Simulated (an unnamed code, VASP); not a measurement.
**Ca: VASP beside the unnamed code**

Contents of INCAR:

```
SYSTEM = Ca
PREC = Accurate
ENCUT = 500
EDIFF = 1E-6
ISMEAR = 0
SIGMA = 0.1
LREAL = .False.
LASPH = .True.
NELM = 120
ALGO = Normal
ISIF = 2
LWAVE = .False.
LCHARG = .False.
GGA = PS
NBANDS = 11
GGA_COMPAT = .False.
```

Contents of KPOINTS:

```
regular mesh
0
Gamma
  6 6 6
  0 0 0
```

The input POSCAR:

```
Ca
1.0
    0.0000000000      2.8090330210      2.8090330210
    2.8090330210      0.0000000000      2.8090330210
    2.8090330210      2.8090330210      0.0000000000
Ca
1
Direct
    0.0000000000      0.0000000000      0.0000000000
```

Input for the unnamed code:

```yaml
crystal:
  lattice:
    - [0.0, 2.809033021, 2.809033021]
    - [2.809033021, 0.0, 2.809033021]
    - [2.809033021, 2.809033021, 0.0]
  atoms:
    - { symbol: Ca, position: [0.0, 0.0, 0.0] }
basis:
  ecutwfc: 420
kpoints:
  mp_grid: { grid: [6, 6, 6] }
hamiltonian:
  xc: pbesol
scf:
  occupations: { method: gaussian, width: 0.1 }
output:
  forces: true
  stress: true
  eigenvalues: true
```

Alike in both runs: task single point; functional PBEsol; k mesh 6 × 6 × 6; occupations gaussian, width 0.1 eV; no spin polarisation.

```csv
,VASP,unnamed code
version,VASP 6.6.1,unnamed code
potentials or method,"VASP PAW PBE potentials, release 64 (Ca_sv)","scalar-relativistic, plane waves, PAW"
plane-wave cutoff (eV),500,420
valence electrons in the cell,10,10
```

```csv
,VASP,unnamed code,unnamed code less VASP
gap on the k mesh at the Fermi level (eV),none,none,-
pressure (GPa),-1.4,-1.4,+0.01
```

VASP's potentials were made for PBE, not for PBEsol. A gap of «none» marks a metal or a gap that the smearing closes.

Time and hardware:

- unnamed code: 1.3 s of wall time on 1 thread (processor not recorded), started by `dft run input.yaml --threads 1 --pin off --max-ram 1331MiB --backend cpu --events-out ev --progress --plain --runs-dir out`.

Each run was timed once on a shared host, so it is rough. A run may also have computed things that aren't shown. The unnamed code was a development build. These times show the scale of the cost.
